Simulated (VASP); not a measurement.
# ZrO2 (Pm) in VASP: single point with PBE

Aim: the single point of ZrO2 with PBE.

Program: VASP 6.6.1. These are calculated values, not measurements. Logs are shortened: lines on timing, memory, paths and dates and some standing lists are left out, and cuts for length are marked.

## 1. The cell of the first run

Symmetry: Pm, No. 6, monoclinic system. Conventional cell: a = 3.621 Å, b = 3.621 Å, c = 5.283 Å, α = 90.00°, β = 90.00°, γ = 90.00°. Zr (site symmetry m) has 8 O at 2.08 to 2.43 Å within 2.8 Å. Within 2.8 Å of Zr (site symmetry m) lie 8 O at 2.08 to 2.45 Å. O (site symmetry m) has 4 Zr at 2.08 to 2.45 Å and 6 O at 2.62 to 2.64 Å within 2.8 Å. Within 2.8 Å of O (site symmetry m) lie 4 Zr at 2.08 to 2.43 Å and 6 O at 2.63 to 2.64 Å. Within 2.8 Å of O (site symmetry m) lie 4 Zr at 2.08 to 2.43 Å and 6 O at 2.62 to 2.64 Å. Within 2.8 Å of O (site symmetry m) lie 4 Zr at 2.08 to 2.43 Å and 6 O at 2.63 to 2.64 Å.

## 2. Single point, PBE, non-collinear spin, zero start, spin-orbit coupling (atom 3 (O) moved 0.02 Å along x)

Contents of INCAR:

```
SYSTEM = ZrO2
  PREC = Accurate
  ENCUT = 600
  EDIFF = 1E-6
  ISMEAR = 0
  SIGMA = 0.05
  LREAL = .False.
  LASPH = .True.
  NELM = 200
  ALGO = Normal
  ISIF = 2
  LWAVE = .False.
  LCHARG = .False.
  MAGMOM = 0 0 0 0 0 0 0 0 0 0 0 0 0 0 0 0 0 0
  LORBIT = 11
  LSORBIT = .True.
  GGA_COMPAT = .False.
  LORBMOM = .True.
  LMAXMIX = 4
  GGA = PE
  NBANDS = 64
```

Contents of KPOINTS:

```
Automatic mesh
0
Gamma
  6 6 4
  0 0 0
```

Contents of POSCAR:

```
ZrO2
1.0
    3.6208211003      0.0000000000      0.0000000000
    0.0000000000      3.6208211003      0.0000000000
    0.0000000000      0.0000000000      5.2831522578
Zr O
2 4
Direct
    0.0000000000      0.0000000000      0.0000000000
    0.5000000000      0.5000000000      0.5000000000
    0.0055236090      0.5000000000      0.1928116375
    0.0000000000      0.5000000000      0.6928116375
    0.5000000000      0.0000000000      0.3071883625
    0.5000000000      0.0000000000      0.8071883625
```

Potentials or basis: VASP PAW PBE potentials, release 64 (Zr_sv, O).

Started as:

```console
> cat potpaw_PBE.64/Zr_sv/POTCAR potpaw_PBE.64/O/POTCAR > POTCAR
> mpirun -np 1 vasp_ncl > vasp.out
```

OUTCAR:

```text
SYSTEM = ZrO2
   PREC = Accurate
   ENCUT = 600
   EDIFF = 1E-6
   ISMEAR = 0
   LREAL = .False.
   LASPH = .True.
   NELM = 200
   ISIF = 2
   LORBIT = 11
   LSORBIT = .True.
   GGA = PE

 ion  position               nearest neighbor table
   1  0.000  0.000  0.000-   6 2.08   6 2.08   3 2.08   3 2.08   5 2.43   4 2.43   5 2.43   4 2.43
                             2 3.68   2 3.68   2 3.68   2 3.68   2 3.68   2 3.68   2 3.68   2 3.68
   2  0.500  0.500  0.500-   4 2.08   5 2.08   5 2.08   4 2.08   3 2.42   6 2.43   6 2.43   3 2.45
                             1 3.68   1 3.68   1 3.68   1 3.68   1 3.68   1 3.68   1 3.68   1 3.68
   3  0.006  0.500  0.193-   1 2.08   1 2.08   2 2.42   2 2.45
   4  0.000  0.500  0.693-   2 2.08   2 2.08   1 2.43   1 2.43
   5  0.500  0.000  0.307-   2 2.08   2 2.08   1 2.43   1 2.43
   6  0.500  0.000  0.807-   1 2.08   1 2.08   2 2.43   2 2.43

  LATTYP: Found a simple tetragonal cell.
 ALAT       =     3.6208211003
 C/A-ratio  =     1.4591033667

  Lattice vectors:

 A1 = (   3.6208211003,   0.0000000000,   0.0000000000)
 A2 = (   0.0000000000,   3.6208211003,   0.0000000000)
 A3 = (   0.0000000000,   0.0000000000,   5.2831522578)

Analysis of symmetry for initial positions (statically):
=====================================================================
 Subroutine PRICEL returns:
 Original cell was already a primitive cell.

 Routine SETGRP: Setting up the symmetry group for a
 simple tetragonal supercell.

 Subroutine GETGRP returns: Found  2 space group operations
 (whereof  2 operations were pure point group operations)
 out of a pool of 16 trial point group operations.

The static configuration has the point symmetry C_1h.

Analysis of symmetry for dynamics (positions and initial velocities):
=====================================================================
 Subroutine PRICEL returns:
 Original cell was already a primitive cell.

 Routine SETGRP: Setting up the symmetry group for a
 simple tetragonal supercell.

 Subroutine GETGRP returns: Found  2 space group operations
 (whereof  2 operations were pure point group operations)
 out of a pool of 16 trial point group operations.

The dynamic configuration has the point symmetry C_1h.

Analysis of structural, dynamic, and magnetic symmetry:
=====================================================================
 Subroutine PRICEL returns:
 Original cell was already a primitive cell.

 Routine SETGRP: Setting up the symmetry group for a
 simple tetragonal supercell.

 Subroutine GETGRP returns: Found  2 space group operations
 (whereof  2 operations were pure point group operations)
 out of a pool of 16 trial point group operations.

The overall configuration has the point symmetry C_1h.

 Subroutine INISYM returns: Found  2 space group operations
 (whereof  2 operations are pure point group operations),
 and found     1 'primitive' translations

----------------------------------------------------------------------------------------

                                     Primitive cell

  volume of cell :      69.2640

  direct lattice vectors                    reciprocal lattice vectors
     3.620821100  0.000000000  0.000000000     0.276180450  0.000000000  0.000000000
     0.000000000  3.620821100  0.000000000     0.000000000  0.276180450  0.000000000
     0.000000000  0.000000000  5.283152258     0.000000000  0.000000000  0.189280935

  length of vectors
     3.620821100  3.620821100  5.283152258     0.276180450  0.276180450  0.189280935

  position of ions in fractional coordinates (direct lattice)
     0.000000000  0.000000000  0.000000000
     0.500000000  0.500000000  0.500000000
     0.005523609  0.500000000  0.192811638
     0.000000000  0.500000000  0.692811638
     0.500000000  0.000000000  0.307188362
     0.500000000  0.000000000  0.807188362

  ion indices of the primitive-cell ions
   primitive index   ion index
                 1           1
[... 141 lines left out ...]
      2     -41.4485      1.00000
      3     -41.4036      1.00000
      4     -41.4036      1.00000
      5     -20.7650      1.00000
      6     -20.7650      1.00000
[... 1501 lines left out ...]
     59      12.1430      0.00000
     60      12.1430      0.00000

 [... further k-points ...]

 [bands above 60 left out]

------------------------ aborting loop because EDIFF is reached ----------------------------------------

  FORCE on cell =-STRESS in cart. coord.  units (eV):
  Direction    XX          YY          ZZ          XY          YZ          ZX
  --------------------------------------------------------------------------------------
  -------------------------------------------------------------------------------------
  Total        0.0684324      0.0681231     -0.0023464      0.0000000      0.0000000      0.0389542
  in kB        1.5829413      1.5757888     -0.0542748      0.0000000      0.0000000      0.9010678
  external PRESSURE =       1.0348184 kB  Pullay stress =       0.0000000 kB

 VOLUME and BASIS-vectors are now :
 -----------------------------------------------------------------------------
  energy-cutoff  :      600.00
  volume of cell :       69.26
      direct lattice vectors                 reciprocal lattice vectors
     3.620821100  0.000000000  0.000000000     0.276180450  0.000000000  0.000000000
     0.000000000  3.620821100  0.000000000     0.000000000  0.276180450  0.000000000
     0.000000000  0.000000000  5.283152258     0.000000000  0.000000000  0.189280935

 POSITION                                       TOTAL-FORCE (eV/Angst)
 -----------------------------------------------------------------------------------
      0.00000      0.00000      0.00000         0.026124      0.000000      0.000701
      1.81041      1.81041      2.64158        -0.039346      0.000000      0.001467
      0.02000      1.81041      1.01865        -0.101437      0.000000      0.015162
      0.00000      1.81041      3.66023         0.012632      0.000000      0.018461
      1.81041      0.00000      1.62292         0.093758      0.000000     -0.017733
      1.81041      0.00000      4.26450         0.008270      0.000000     -0.018058
 -----------------------------------------------------------------------------------
    total drift:                                0.000122      0.000000      0.000035

  FREE ENERGIE OF THE ION-ELECTRON SYSTEM (eV)
  ---------------------------------------------------
  free  energy   TOTEN  =       -57.4839698265 eV

  energy  without entropy=      -57.4839698265  energy(sigma->0) =      -57.48396983

 orbital moment (x)

 # of ion     p       d       tot
 ----------------------------------------
  1         0.000   0.000   0.000
  2         0.000  -0.000  -0.000
  3         0.000   0.000   0.000
  4         0.000   0.000   0.000
  5         0.000   0.000   0.000
  6         0.000   0.000   0.000
 ----------------------------------------
            0.000   0.000   0.000

 orbital moment (y)

 # of ion     p       d       tot
 ----------------------------------------
  1         0.000  -0.000  -0.000
  2        -0.000   0.000   0.000
  3        -0.000   0.000  -0.000
  4         0.000   0.000   0.000
  5         0.000   0.000   0.000
  6        -0.000   0.000  -0.000
 ----------------------------------------
           -0.000  -0.000  -0.000

 orbital moment (z)

 # of ion     p       d       tot
 ----------------------------------------
  1         0.000   0.000   0.000
  2         0.000   0.000   0.000
  3         0.000   0.000   0.000
  4        -0.000   0.000  -0.000
  5         0.000   0.000   0.000
  6         0.000   0.000   0.000
 ----------------------------------------
            0.000   0.000   0.000

 Spin-Orbit-Coupling matrix elements

 Ion:    1  E_soc:     -0.1337941
 l=   1
     0.0000000    -0.0219573    -0.0219358
    -0.0219573     0.0000000    -0.0219572
    -0.0219358    -0.0219572     0.0000000
 l=   2
     0.0000000    -0.0000636     0.0000000    -0.0000636    -0.0002742
    -0.0000636     0.0000000    -0.0001857    -0.0000928    -0.0000905
     0.0000000    -0.0001857     0.0000000    -0.0001857     0.0000000
    -0.0000636    -0.0000928    -0.0001857     0.0000000    -0.0000905
    -0.0002742    -0.0000905     0.0000000    -0.0000905     0.0000000
 l=   3
     0.0000000     0.0000000     0.0000000     0.0000000     0.0000000     0.0000000     0.0000000
     0.0000000     0.0000000     0.0000000     0.0000000     0.0000000     0.0000000     0.0000000
     0.0000000     0.0000000     0.0000000     0.0000000     0.0000000     0.0000000     0.0000000
     0.0000000     0.0000000     0.0000000     0.0000000     0.0000000     0.0000000     0.0000000
[... 89 lines left out ...]
 l=   2
     0.0000000     0.0000000     0.0000000     0.0000000     0.0000000
     0.0000000     0.0000000     0.0000000     0.0000000     0.0000000
     0.0000000     0.0000000     0.0000000     0.0000000     0.0000000
     0.0000000     0.0000000     0.0000000     0.0000000     0.0000000
     0.0000000     0.0000000     0.0000000     0.0000000     0.0000000
 l=   3
     0.0000000     0.0000000     0.0000000     0.0000000     0.0000000     0.0000000     0.0000000
     0.0000000     0.0000000     0.0000000     0.0000000     0.0000000     0.0000000     0.0000000
     0.0000000     0.0000000     0.0000000     0.0000000     0.0000000     0.0000000     0.0000000
     0.0000000     0.0000000     0.0000000     0.0000000     0.0000000     0.0000000     0.0000000
     0.0000000     0.0000000     0.0000000     0.0000000     0.0000000     0.0000000     0.0000000
     0.0000000     0.0000000     0.0000000     0.0000000     0.0000000     0.0000000     0.0000000
     0.0000000     0.0000000     0.0000000     0.0000000     0.0000000     0.0000000     0.0000000

 total charge

# of ion       s       p       d       tot
------------------------------------------
    1        2.176   6.046   1.371   9.593
    2        2.176   6.046   1.371   9.593
    3        1.562   3.525   0.000   5.086
    4        1.562   3.525   0.000   5.086
    5        1.562   3.525   0.000   5.086
    6        1.562   3.525   0.000   5.086
--------------------------------------------------
tot         10.598  26.191   2.742  39.531

 magnetization (x)

# of ion       s       p       d       tot
------------------------------------------
    1        0.000   0.000   0.000   0.000
    2        0.000   0.000   0.000   0.000
    3        0.000   0.000   0.000   0.000
    4        0.000   0.000   0.000   0.000
    5        0.000   0.000   0.000   0.000
    6        0.000   0.000   0.000   0.000
--------------------------------------------------
tot          0.000   0.000   0.000   0.000

 magnetization (y)

# of ion       s       p       d       tot
------------------------------------------
    1        0.000  -0.000  -0.000  -0.000
    2       -0.000   0.000   0.000   0.000
    3        0.000   0.000   0.000   0.000
    4       -0.000  -0.000   0.000  -0.000
    5        0.000   0.000   0.000   0.000
    6        0.000   0.000   0.000   0.000
--------------------------------------------------
tot          0.000  -0.000   0.000  -0.000

 magnetization (z)

# of ion       s       p       d       tot
------------------------------------------
    1        0.000   0.000   0.000   0.000
    2        0.000   0.000   0.000   0.000
    3        0.000   0.000   0.000   0.000
    4        0.000   0.000   0.000   0.000
    5        0.000   0.000   0.000   0.000
    6        0.000   0.000   0.000   0.000
--------------------------------------------------
tot          0.000   0.000   0.000   0.000
```

It took 22 min on 1 thread of Oxide Virtual Turin-like, shared host; peak memory 0.77 GiB.

What came out:

```
Free energy                                           : -57.4840 eV
Pressure                                              : 0.1 GPa
Largest force                                         : 0.103 eV/Å
Net moment                                            : 0.00 μB per cell
Valence electrons inside the program's atomic spheres : Zr 9.59; O 5.09
```

Forces on the atoms (eV/Å):
```
Zr   0.026  0.000  0.001
Zr  -0.039  0.000  0.001
O   -0.101  0.000  0.015
O    0.013  0.000  0.018
O    0.094  0.000 -0.018
O    0.008  0.000 -0.018
```

Moments on the atoms (μB; x, y, z):
```
Zr  0.00 0.00 0.00
Zr  0.00 0.00 0.00
O   0.00 0.00 0.00
O   0.00 0.00 0.00
O   0.00 0.00 0.00
O   0.00 0.00 0.00
```

Caveat: the cell differs from its parent crystal (atom 3 (O) moved 0.02 Å along x).
